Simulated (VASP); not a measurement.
Write the native input for VASP 6.6.1 that does the following.

| Property | Result |
| --- | --- |
| Task | single point |
| Functional | PBEsol |
| Potentials or basis | VASP PAW PBE potentials, release 64 (Co) |
| Cutoff | 520 eV |
| k mesh | 21 × 21 × 15 |
| Occupations | fermi-dirac, width 0.1 eV |
| Spin | no spin polarisation |
| Dipole correction | no |
| Further INCAR settings | ALGO = Normal; EDIFF = 1e-06; NBANDS = 16 |

The structure of Co lies in POSCAR:

```
Co
1.0
   -2.6438362197      2.3017343997      1.1143692063
    2.3017343997     -2.6438362197      1.1143692063
    1.9308363087      1.9308363087     -1.7409293162
Co
2
Direct
    0.9889355944      0.0110644056      1.0000000000
    0.7610644056      0.2389355944      0.5000000000
```

One way to write it, as run:

INCAR

```
SYSTEM = Co
  PREC = Accurate
  ENCUT = 520
  EDIFF = 1E-6
  ISMEAR = -1
  SIGMA = 0.1
  LREAL = .False.
  LASPH = .True.
  NELM = 60
  ALGO = Normal
  ISIF = 2
  LWAVE = .False.
  LCHARG = .False.
  GGA = PS
  NBANDS = 16
```

KPOINTS

```
regular mesh
0
Gamma
  21 21 15
  0 0 0
```

Potentials or basis: VASP PAW PBE potentials, release 64 (Co).

Command:

```sh
$ cat potpaw_PBE.64/Co/POTCAR > POTCAR
$ mpirun -np 1 vasp_std > vasp.out
```

It gave:

```json
{
  "Pressure": "42.8 GPa",
  "Largest force": "0.411 eV/Å",
  "Band gap on the k mesh": "zero (bands 9 and 10 overlap by 1.65 eV)"
}
```

Caveat: the stress differs along the axes, from 39 to 45 GPa; the PAW data sets were made with another functional, which shifts forces and pressure a little; the run has no spin polarisation.

It took 10 min on 1 thread of Oxide Virtual Turin-like Processor (shared host), peak memory 0.49 GiB.
